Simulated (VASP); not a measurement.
## C2H2: single point with RPBE

The system is C2H2, in a box.

```xyz
4
Lattice="12.7049 0.0000 0.0000 0.0000 13.2049 0.0000 0.0000 0.0000 13.7049" Properties=species:S:1:pos:R:3 pbc="T T T"
C     5.9894    6.8996    6.4749
C     6.7966    6.4396    7.2499
H     5.2751    7.3058    5.7883
H     7.5097    6.0326    7.9373
```

```
Program                : VASP 6.6.1
Task                   : single point
Functional             : RPBE
Potentials or basis    : VASP PAW PBE potentials, release 64 (C, H)
Cutoff                 : 520 eV
k mesh                 : 1 × 1 × 1
Occupations            : gaussian, width 0.005 eV
Spin                   : no spin polarisation
Dipole correction      : no
Further INCAR settings : ALGO = Normal; EDIFF = 1e-06; NBANDS = 13; NELMDL = -8
```

```yaml
Largest_force: 0.130 eV/Å
Gap_between_the_frontier_levels: 6.69 eV
```

Forces in eV/Å, atoms in the order of the input:
```
C   -0.086  0.048 -0.085
C    0.084 -0.049  0.086
H    0.010 -0.004  0.010
H   -0.008  0.006 -0.011
```

Levels at points of the mesh, in eV from the valence-band top:
```csv
k point,band 1,band 2,band 3,band 4,band 5,band 6,band 7,band 8,band 9,band 10
"(0.00, 0.00, 0.00)",-11.50,-6.93,-5.01,0.00,0.00,6.69,6.70,6.73,7.17,7.57
```

Wall time 2.8 min on 1 thread of Intel Xeon 8481C, with other jobs on the host, peak memory 1.6 GiB.

Caveat: the PAW data sets were made with another functional, which shifts forces and pressure a little.
